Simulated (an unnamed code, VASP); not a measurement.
## Two plane-wave programs on Si

```
CELL_PARAMETERS angstrom
3.80219 0.00000 0.00000
-1.90109 3.29279 0.00000
0.00000 0.00000 6.28841
ATOMIC_POSITIONS crystal
Si 0.33333 0.66667 0.00002
Si 0.66667 0.33333 0.50002
Si 0.33333 0.66667 0.37398
Si 0.66667 0.33333 0.87398
```

Alike in both runs: functional LDA; k mesh 9 × 9 × 6; occupations gaussian, width 0.02 eV; no spin polarisation.

The unnamed code relaxed the structure, and its values are those at the end. VASP's run is a single point on that final structure, the one shown.

|  | VASP | unnamed code |
| --- | --- | --- |
| version | VASP 6.6.1 | unnamed code |
| potentials or method | VASP PAW LDA potentials, release 64 (Si), cutoff 520 eV | scalar-relativistic, plane waves, PAW |
| valence electrons in the cell | 16 | 16 |

The unnamed code gave:

* gap on the k mesh at the Fermi level (eV): 0.31
* least direct gap on the mesh (eV): 0.99
* pressure (GPa): 0.0

**Question.** Estimate VASP's values.

**Answer.** gap on the k mesh at the Fermi level (eV): 0.31; least direct gap on the mesh (eV): 0.99; pressure (GPa): 0.1.

LDA's correlation is that of Perdew and Zunger in VASP and of Perdew and Wang (1992) in the unnamed code.

Run times:

|  | unnamed code | VASP |
| --- | --- | --- |
| wall time | 4.2 s | not given |
| run on | 4 threads | 1 core |
| processor | Intel Xeon Platinum 8488C (Sapphire Rapids) | Intel Xeon 8259CL |
| launch command | `dft run input.yaml --threads 4 --pin off --max-ram 10240MiB --backend cpu --events-out ev --progress --plain --runs-dir out` | `mpirun -np 1 vasp_std > vasp.out` |

Each run was timed once on a host shared with other jobs, which can slow it. The unnamed code's time covers its whole relaxation, of 5 steps. The unnamed code was a development build. These times show the scale of the cost.
